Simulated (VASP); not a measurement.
**TaO3: single point with PBE+D3(BJ)**

System: TaO3, a slab with vacuum.

```
Ta O
1.0
     3.02835    0.00000    0.00000
    -1.51418    2.62263    0.00000
     0.00000    0.00000   19.25258
Ta O
1 3
Direct
  0.00000 0.00000 0.26627
  0.33333 0.66667 0.32477
  0.66667 0.33333 0.20776
  0.44444 0.55556 0.42190
```

| Item | Value |
| --- | --- |
| Program | VASP 6.6.1 |
| Task | single point |
| Functional | PBE |
| Dispersion | D3(BJ) |
| Potentials or basis | VASP PAW PBE potentials, release 64 (Ta_pv, O) |
| Cutoff | 520 eV |
| k mesh | 9 × 9 × 1 |
| Occupations | gaussian, width 0.1 eV |
| Spin | collinear spin |
| Starting moments | [0.0, 0.0, 0.0, 2.0] μB |

The largest force is 1.328 eV/Å, the net moment is 1.40 μB per cell and the site moments are Ta -0.29; O +0.03, -0.02, +1.45 μB. The valence electrons inside the program's atomic spheres are Ta 8.83; O 5.01, 5.03, 4.58. The dispersion energy per atom is -0.135 eV.

Forces in eV/Å, atoms in the order of the input:
```
Ta   0.085 -0.049  0.072
O   -0.185  0.107 -1.310
O   -0.050  0.029  0.201
O    0.150 -0.086  1.037
```

Levels at points of the mesh, in eV from the Fermi level:
Spin up:
```
           k point  band 11  band 12  band 13  band 14  band 15  band 16  band 17  band 18  band 19  band 20
(0.00, 0.00, 0.00)    -4.12    -4.11    -2.32    -1.79    -1.74     0.38     0.42     1.87     3.33     5.12
```
Spin down:
```csv
k point,band 11,band 12,band 13,band 14,band 15,band 16,band 17,band 18
"(0.00, 0.00, 0.00)",-4.11,-4.10,-0.02,0.04,0.39,0.70,0.85,1.92
```

It took 8.3 min on 1 thread of Oxide Virtual Turin-like Processor (shared host), peak memory 0.4 GiB.

Caveat: spin-orbit coupling is left out, which moves the levels of the heavy elements.
